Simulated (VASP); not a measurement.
PdCl4:

```
CELL_PARAMETERS angstrom
5.55007 -2.89680 0.00000
5.55007 2.89680 0.00000
-2.84895 0.00000 5.38073
ATOMIC_POSITIONS crystal
Pd 0.00000 0.00000 0.00000
Cl 0.92000 0.34000 0.93000
Cl 0.66000 0.08000 0.07000
Cl 0.32000 0.90000 0.31000
Cl 0.10000 0.68000 0.69000
```

The cell was generated, and may not be a known phase.

```yaml
Program: VASP 6.6.1
Task: relaxation of cell and atoms
Functional: PBE
Potentials_or_basis: VASP PAW PBE potentials, release 64 (Pd, Cl)
Cutoff: 600 eV
k_mesh: 3 × 3 × 2
Occupations: gaussian, width 0.15 eV
Spin: no spin polarisation
```

At the start: pressure 8.8 GPa; volume 34.60 Å³/atom.

Problem. Where does the relaxation end?

Solution. Over 4 steps the energy falls by 198.4 meV/atom and the volume is 39.03 Å³/atom (+12.8 %); space group C2 (No. 5, to 0.1 Å) before and after.

Step by step:
```tsv
step	energy change (eV)	largest force (eV/Å)	pressure (GPa)	volume (Å³)
1	0.0000	3.5241	8.82	173.02
2	-0.1991	1.5707	-3.87	225.21
3	-0.9903	0.1280	-0.34	195.98
4	-0.9921	0.0783	-0.15	195.16
```

Final structure:
```
CELL_PARAMETERS angstrom
5.77751 -3.01960 -0.01211
5.77751 3.01960 -0.01211
-2.97744 0.00000 5.59949
ATOMIC_POSITIONS crystal
Pd 0.00128 0.99872 0.00000
Cl 0.91642 0.35368 0.92684
Cl 0.64632 0.08358 0.07316
Cl 0.33191 0.89593 0.32154
Cl 0.10407 0.66809 0.67846
```

Caveat: the k points lie up to 0.56 Å⁻¹ apart in the final cell; the relaxation stopped at a loose force limit of 0.08 eV/Å, so its end isn't a converged minimum.

The PBE cell relaxation behind this (5 atoms in its input) took 6.1 min on one MPI rank of Intel Xeon 8259CL. Command: `mpirun -np 1 vasp_std > vasp.out`. The host was shared with other jobs.
